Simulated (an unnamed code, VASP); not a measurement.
In3P: VASP beside the unnamed code

The input INCAR:

```
ALGO = Fast
EDIFF = 1E-6
EDIFFG = -0.01
ENCUT = 600
GGA = PE
IBRION = 2
ISIF = 3
ISMEAR = 0
LASPH = True
LCHARG = False
LREAL = False
LWAVE = False
NELM = 60
NSW = 100
PREC = Accurate
SIGMA = 0.1
```

The input KPOINTS:

```
k-points
0
Gamma
  12 12 16
```

The input POSCAR:

```
In3P
1.0
    6.3484033078      0.0000000000      0.0000000000
   -3.1742016539      5.4978785381      0.0000000000
    0.0000000000      0.0000000000      2.8711750164
In P
3 1
Direct
    0.5000000000      0.0000000000      0.0000000000
    0.0000000000      0.5000000000      0.0000000000
    0.5000000000      0.5000000000      0.0000000000
    0.0000000000      0.0000000000      0.5000000000
```

Input for the unnamed code:

```yaml
crystal:
  lattice:
    - [6.3484033078, 0.0, 0.0]
    - [-3.1742016539, 5.4978785381, 0.0]
    - [0.0, 0.0, 2.8711750164]
  atoms:
    - { symbol: In, position: [0.5, 0.0, 0.0] }
    - { symbol: In, position: [0.0, 0.5, 0.0] }
    - { symbol: In, position: [0.5, 0.5, 0.0] }
    - { symbol: P, position: [0.0, 0.0, 0.5] }
basis:
  ecutwfc: 420
kpoints:
  mp_grid: { grid: [12, 12, 16] }
hamiltonian:
  xc: pbe
scf:
  occupations: { method: gaussian, width: 0.1 }
output:
  forces: true
  stress: true
  eigenvalues: true
  write_density: true
  write_potential: true
  elf: true
  volumetric_format: npy
relax:
  adjacent_minimum: "off"
  f_tol: 0.01
  max_steps: 80
  cell: { stress_tol: 0.05 }
```

Alike in both runs: task relaxation of cell and atoms; functional PBE; k mesh 12 × 12 × 16; occupations gaussian, width 0.1 eV; no spin polarisation.

|  | VASP | unnamed code |
| --- | --- | --- |
| version | VASP 6.6.1 | unnamed code |
| potentials or method | VASP PAW PBE potentials, release 64 (In_d, P) | scalar-relativistic, plane waves, PAW |
| plane-wave cutoff (eV) | 600 | 420 |
| valence electrons in the cell | 44 | 44 |

```csv
,VASP,unnamed code,unnamed code less VASP
"gap on the k mesh at the Fermi level, each at its own relaxed structure (eV)",none,none,-
relaxed volume (Å³/atom),25.05,25.03,-0.020
relaxed length of the cell vector where the two differ most in proportion (Å),2.991,2.989,-0.0022
```

A gap of «none» marks a metal or a gap that the smearing closes.

Time and hardware:

- unnamed code: 80 s of wall time on 1 thread of an Intel Xeon Platinum 8488C (Sapphire Rapids), started by `dft run input.yaml --threads 1 --pin off --max-ram 2560MiB --backend cpu --events-out ev --progress --plain --runs-dir out`.

Each run was timed once on a host shared with other jobs, which can slow it. The unnamed code's time covers its whole relaxation, of 4 steps. The unnamed code was a development build. These times show the scale of the cost.
